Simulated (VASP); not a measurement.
# Ga3As4Se (I4/mmm) in VASP: single point with PBE

Aim: the single point of Ga3As4Se with PBE.

Everything below comes from runs of VASP 6.6.1. Logs are shortened: lines on timing, memory, paths and dates and some standing lists are left out, and cuts for length are marked.

## Step 1: The cell of the first run

Symmetry: I4/mmm, No. 139, tetragonal system. The conventional cell has a = 8.161 Å, b = 8.161 Å, c = 7.282 Å, α = 90.00°, β = 90.00°, γ = 90.00°. Within 3.2 Å of Ga (site symmetry -4m2) lie 4 As at 2.44 Å. Within 3.2 Å of Ga (site symmetry 4/mmm) lie 4 As at 2.45 Å. As (site symmetry m2m) has 3 Ga at 2.44 to 2.45 Å and 1 As at 3.26 Å within 3.3 Å. Se (site symmetry 4/mmm) has 10 Ga at 3.64 to 4.47 Å and 16 As at 4.39 Å within 4.8 Å.

The cell was generated, and may not be a known phase.

## Step 2: Single point, PBE

Input file INCAR:

```
  PREC = Accurate
  ENCUT = 500
  EDIFF = 1E-6
  ISMEAR = 0
  SIGMA = 0.2
  LREAL = False
  LASPH = True
  NELM = 120
  ALGO = Normal
  ISIF = 2
  LWAVE = False
  LCHARG = False
  GGA = PE
  NBANDS = 42
  GGA_COMPAT = False
```

Input file KPOINTS:

```
Automatic mesh
0
Gamma
  3 3 3
```

Input file POSCAR:

```
Ga3As4Se
1.0
   -4.0807344329      4.0807344329      3.6409312461
    4.0807344329     -4.0807344329      3.6409312461
    4.0807344329      4.0807344329     -3.6409312461
Ga As Se
3 4 1
Direct
    0.7500000000      0.2500000000      0.5000000000
    0.2500000000      0.7500000000      0.5000000000
    0.5000000000      0.5000000000      0.0000000000
    0.5000000000      0.1995432223      0.6995432223
    0.5000000000      0.8004567777      0.3004567777
    0.1995432223      0.5000000000      0.6995432223
    0.8004567777      0.5000000000      0.3004567777
    0.0000000000      0.0000000000      0.0000000000
```

Potentials or basis: VASP PAW PBE potentials, release 64 (Ga_d, As, Se).

Launch:

```
$ cat potpaw_PBE.64/Ga_d/POTCAR potpaw_PBE.64/As/POTCAR potpaw_PBE.64/Se/POTCAR > POTCAR
$ mpirun -np 1 vasp_std > vasp.out
```

OUTCAR:

```text
PREC = Accurate
   ENCUT = 500
   EDIFF = 1E-6
   ISMEAR = 0
   LREAL = False
   LASPH = True
   NELM = 120
   ISIF = 2
   GGA = PE

 ion  position               nearest neighbor table
   1  0.750  0.250  0.500-   4 2.44   5 2.44   6 2.44   7 2.44
   2  0.250  0.750  0.500-   4 2.44   5 2.44   6 2.44   7 2.44
   3  0.500  0.500  0.000-   4 2.45   5 2.45   6 2.45   7 2.45
   4  0.500  0.200  0.700-   1 2.44   2 2.44   3 2.45
   5  0.500  0.800  0.300-   1 2.44   2 2.44   3 2.45
   6  0.200  0.500  0.700-   1 2.44   2 2.44   3 2.45
   7  0.800  0.500  0.300-   1 2.44   2 2.44   3 2.45
   8  0.000  0.000  0.000-

  LATTYP: Found a body centered tetragonal cell.
 ALAT       =     8.1614688658
 C/A-ratio  =     0.8922245017

  Lattice vectors:

 A1 = (  -4.0807344329,   4.0807344329,   3.6409312461)
 A2 = (   4.0807344329,  -4.0807344329,   3.6409312461)
 A3 = (   4.0807344329,   4.0807344329,  -3.6409312461)

Analysis of symmetry for initial positions (statically):
=====================================================================
 Subroutine PRICEL returns:
 Original cell was already a primitive cell.

 Routine SETGRP: Setting up the symmetry group for a
 body centered tetragonal supercell.

 Subroutine GETGRP returns: Found 16 space group operations
 (whereof 16 operations were pure point group operations)
 out of a pool of 16 trial point group operations.

The static configuration has the point symmetry D_4h.

Analysis of symmetry for dynamics (positions and initial velocities):
=====================================================================
 Subroutine PRICEL returns:
 Original cell was already a primitive cell.

 Routine SETGRP: Setting up the symmetry group for a
 body centered tetragonal supercell.

 Subroutine GETGRP returns: Found 16 space group operations
 (whereof 16 operations were pure point group operations)
 out of a pool of 16 trial point group operations.

The dynamic configuration has the point symmetry D_4h.

 Subroutine INISYM returns: Found 16 space group operations
 (whereof 16 operations are pure point group operations),
 and found     1 'primitive' translations

----------------------------------------------------------------------------------------

                                     Primitive cell

  volume of cell :     242.5209

  direct lattice vectors                    reciprocal lattice vectors
    -4.080734433  4.080734433  3.640931246     0.000000000  0.122526964  0.137327504
     4.080734433 -4.080734433  3.640931246     0.122526964  0.000000000  0.137327504
     4.080734433  4.080734433 -3.640931246     0.122526964  0.122526964  0.000000000

  length of vectors
     6.823574383  6.823574383  6.823574383     0.184042659  0.184042659  0.173279294

  position of ions in fractional coordinates (direct lattice)
     0.750000000  0.250000000  0.500000000
     0.250000000  0.750000000  0.500000000
     0.500000000  0.500000000  0.000000000
     0.500000000  0.199543222  0.699543222
     0.500000000  0.800456778  0.300456778
     0.199543222  0.500000000  0.699543222
     0.800456778  0.500000000  0.300456778
     0.000000000  0.000000000  0.000000000

  ion indices of the primitive-cell ions
   primitive index   ion index
                 1           1
                 2           2
                 3           3
                 4           4
                 5           5
                 6           6
                 7           7
                 8           8

----------------------------------------------------------------------------------------

 KPOINTS: Automatic mesh

Automatic generation of k-mesh.
 Grid dimensions read from file:
 generate k-points for:    3    3    3

 Generating k-lattice:

  Cartesian coordinates                     Fractional coordinates (reciprocal lattice)
     0.000000000  0.040842321  0.045775835     0.333333333  0.000000000  0.000000000
     0.040842321  0.000000000  0.045775835     0.000000000  0.333333333  0.000000000
     0.040842321  0.040842321  0.000000000     0.000000000  0.000000000  0.333333333

  Length of vectors
     0.061347553  0.061347553  0.057759765

  Shift w.r.t. Gamma in fractional coordinates (k-lattice)
     0.000000000  0.000000000  0.000000000

 Subroutine IBZKPT returns following result:
 ===========================================

 Found      6 irreducible k-points:

 Following reciprocal coordinates:
            Coordinates               Weight
  0.000000  0.000000  0.000000      1.000000
  0.333333 -0.000000  0.000000      8.000000
  0.333333  0.333333  0.000000      8.000000
 -0.333333  0.333333  0.000000      4.000000
 -0.333333  0.333333  0.333333      4.000000
 -0.333333 -0.333333  0.333333      2.000000
   k-points           NKPTS =      6   k-points in BZ     NKDIM =      6   number of bands    NBANDS=     42
   number of dos      NEDOS =    301   number of ions     NIONS =      8
   total plane-waves  NPLWV = 125000
   dimension x,y,z NGX =    50 NGY =   50 NGZ =   50
   dimension x,y,z NGXF=   100 NGYF=  100 NGZF=  100
   ions per type =               3   4   1
   NGX,Y,Z   is equivalent  to a cutoff of  12.18, 12.18, 12.18 a.u.
   NGXF,Y,Z  is equivalent  to a cutoff of  24.36, 24.36, 24.36 a.u.
 SYSTEM =  unknown system
   PREC   = accura    normal or accurate (medium, high low for compatibility)
   ISTART =      0    job   : 0-new  1-cont  2-samecut
   ICHARG =      2    charge: 1-file 2-atom 10-const
   ISPIN  =      1    spin polarized calculation?
   LNONCOLLINEAR =      F non collinear calculations
   LSORBIT =      F    spin-orbit coupling
   LASPH  =      T    aspherical Exc in radial PAW
   ENCUT  =  500.0 eV  36.75 Ry    6.06 a.u.  12.44 12.44 12.44*2*pi/ulx,y,z
   NELM   =    120;   NELMIN=  2; NELMDL= -5     # of ELM steps
   EDIFF  = 0.1E-05   stopping-criterion for ELM
   LREAL  =      F    real-space projection
   EDIFFG = 0.1E-04   stopping-criterion for IOM
   NSW    =      0    number of steps for IOM
   IBRION =     -1    ionic relax: 0-MD 1-quasi-New 2-CG
   NFREE  =      0    steps in history (QN), initial steepest desc. (CG)
   ISIF   =      2    stress and relaxation
   ISYM   =      2    0-nonsym 1-usesym 2-fastsym
   POTIM  = 0.5000    time-step for ionic-motion
   TEBEG  =    0.0;   TEEND  =   0.0 temperature during run
   PSTRESS=    0.0 pullay stress
   NELECT =      65.0000    total number of electrons
   NUPDOWN=      -1.0000    fix difference up-down
   EMIN   =  10.00;   EMAX   =-10.00  energy-range for DOS
   EFERMI =   0.00;   METHOD = LEGACY
   ISMEAR =     0;   SIGMA  =   0.20  broadening in eV -4-tet -1-fermi 0-gaus
   EFERMI_NEDOS =   21; number of points for ismear=-14 and -15
   IALGO  =     38    algorithm
   IMIX   =      4    mixing-type and parameters
     AMIX     =   0.40;   BMIX     =  1.00
     AMIX_MAG =   1.60;   BMIX_MAG =  1.00
  volume/ion in A,a.u.               =      30.32       204.58
  Fermi-wavevector in a.u.,A,eV,Ry     =   1.055511  1.994627 15.158308  1.114104
  Thomas-Fermi vector in A             =   2.190712
   LORBIT       =      0    0 simple, 1 ext, 2 COOP (PROOUT), +10 PAW based schemes
   GGA     = PE    functional components
   LHFCALC =     F    Hartree Fock is set to
   AEXX    =    0.0000 exact exchange contribution
   IVDW    =     0    specifies the selected vdW correction
   LEPSILON=     F    determine dielectric tensor
   LRPA    =     F    only Hartree local field effects (RPA)
 non-spin polarized calculation
 Gauss-broadening in eV      SIGMA  =   0.20
  energy-cutoff  :      500.00
  volume of cell :      242.52
 maximum number of plane-waves:      6169
 NGX is ok and might be reduce to    50

 number of electron      64.9999983 magnetization

 Free energy of the ion-electron system (eV)
  ---------------------------------------------------
  ext. energy  EPLUGINS =         0.00000000
  ---------------------------------------------------
  free energy    TOTEN  =       -27.21636571 eV

  energy without entropy =      -27.04942028  energy(sigma->0) =      -27.13289300

 E-fermi :   1.4078     XC(G=0):  -8.2757

 val. band max:        1.3713649094   @ k =   0.3333  -0.0000   0.0000
 cond. band min:       1.4081788663   @ k =   0.3333   0.3333   0.0000
 fundamental gap:      0.0368139569
 Fermi energy:         1.4077757527

 k-point     1 :       0.0000    0.0000    0.0000
  band No.  band energies     occupation
      1     -13.8729      2.00000
      2     -13.8430      2.00000
      3     -13.7522      2.00000
      4     -13.7522      2.00000
      5     -13.6966      2.00000
      6     -13.4783      2.00000
[... 34 lines left out ...]
     41       6.2258      0.00000
     42       6.9321      0.00000

 k-point     2 :       0.3333   -0.0000    0.0000
  band No.  band energies     occupation
      1     -13.8736      2.00000
      2     -13.8422      2.00000
      3     -13.7522      2.00000
      4     -13.7522      2.00000
      5     -13.6965      2.00000
      6     -13.4700      2.00000
[... 34 lines left out ...]
     41       5.8065      0.00000
     42       7.0938      0.00000

 k-point     3 :       0.3333    0.3333    0.0000
  band No.  band energies     occupation
      1     -13.8740      2.00000
      2     -13.8420      2.00000
      3     -13.7522      2.00000
      4     -13.7522      2.00000
      5     -13.6965      2.00000
      6     -13.4696      2.00000
[... 34 lines left out ...]
     41       5.7052      0.00000
     42       7.0010      0.00000

 k-point     4 :      -0.3333    0.3333    0.0000
  band No.  band energies     occupation
      1     -13.8737      2.00000
      2     -13.8425      2.00000
      3     -13.7522      2.00000
      4     -13.7522      2.00000
      5     -13.6965      2.00000
      6     -13.4776      2.00000
[... 34 lines left out ...]
     41       6.3970      0.00000
     42       6.5345      0.00000

 k-point     5 :      -0.3333    0.3333    0.3333
  band No.  band energies     occupation
      1     -13.8746      2.00000
      2     -13.8418      2.00000
      3     -13.7522      2.00000
      4     -13.7522      2.00000
      5     -13.6964      2.00000
      6     -13.4772      2.00000
[... 34 lines left out ...]
     41       6.4481      0.00000
     42       6.9672      0.00000

 k-point     6 :      -0.3333   -0.3333    0.3333
  band No.  band energies     occupation
      1     -13.8744      2.00000
      2     -13.8415      2.00000
      3     -13.7522      2.00000
      4     -13.7522      2.00000
      5     -13.6964      2.00000
      6     -13.4694      2.00000
[... 34 lines left out ...]
     41       6.7092      0.00000
     42       7.3116      0.00000

------------------------ aborting loop because EDIFF is reached ----------------------------------------

  FORCE on cell =-STRESS in cart. coord.  units (eV):
  Direction    XX          YY          ZZ          XY          YZ          ZX
  --------------------------------------------------------------------------------------
  -------------------------------------------------------------------------------------
  Total        0.0946020      0.0946020      0.2026730      0.0000000      0.0000000      0.0000000
  in kB        0.6249735      0.6249735      1.3389282      0.0000000      0.0000000      0.0000000
  external PRESSURE =       0.8629584 kB  Pullay stress =       0.0000000 kB

 VOLUME and BASIS-vectors are now :
 -----------------------------------------------------------------------------
  energy-cutoff  :      500.00
  volume of cell :      242.52
      direct lattice vectors                 reciprocal lattice vectors
    -4.080734433  4.080734433  3.640931246     0.000000000  0.122526964  0.137327504
     4.080734433 -4.080734433  3.640931246     0.122526964  0.000000000  0.137327504
     4.080734433  4.080734433 -3.640931246     0.122526964  0.122526964  0.000000000

 POSITION                                       TOTAL-FORCE (eV/Angst)
 -----------------------------------------------------------------------------------
      0.00000      4.08073      1.82047         0.000000      0.000000      0.000000
      4.08073      0.00000      1.82047         0.000000      0.000000     -0.000000
      0.00000      0.00000      3.64093        -0.000000      0.000000     -0.000000
      1.62857      4.08073      0.00000         0.033650      0.000000     -0.000000
      2.45217      0.00000      3.64093        -0.033650      0.000000     -0.000000
      4.08073      1.62857      0.00000        -0.000000      0.033650     -0.000000
      0.00000      2.45217      3.64093         0.000000     -0.033650     -0.000000
      0.00000      0.00000      0.00000        -0.000000      0.000000     -0.000000
 -----------------------------------------------------------------------------------
    total drift:                               -0.000000      0.000000     -0.000000

  FREE ENERGIE OF THE ION-ELECTRON SYSTEM (eV)
  ---------------------------------------------------
  free  energy   TOTEN  =       -27.2163657110 eV

  energy  without entropy=      -27.0494202847  energy(sigma->0) =      -27.13289300
```

It took 76 s on 1 thread of Intel Xeon (Emerald Rapids), shared host; peak memory 0.36 GiB.

What came out:

```
Free energy            : -27.2164 eV
Pressure               : 0.1 GPa
Largest force          : 0.034 eV/Å
Band gap on the k mesh : zero (an odd number of electrons rules out a gap without spin polarisation)
```

Forces on the atoms (eV/Å):
```
Ga   0.000  0.000  0.000
Ga   0.000  0.000  0.000
Ga   0.000  0.000  0.000
As   0.034  0.000  0.000
As  -0.034  0.000  0.000
As   0.000  0.034  0.000
As   0.000 -0.034  0.000
Se   0.000  0.000  0.000
```

Levels at points of the mesh, in eV from the Fermi level:
| k point | band 30 | band 31 | band 32 | band 33 | band 34 | band 35 | band 36 | band 37 |
| --- | --- | --- | --- | --- | --- | --- | --- | --- |
| (0.00, 0.00, 0.00) | -1.00 | -1.00 | -0.62 | -0.55 | 0.54 | 0.54 | 1.46 | 3.00 |

Caveat: the k points lie up to 0.39 Å⁻¹ apart, too coarse for converged energies and pressures of a metal; an odd number of electrons without spin polarisation forces a metal; a magnetic or distorted state may lie lower.

The gap in the log of VASP goes by the Fermi energy; the results here count the filled bands.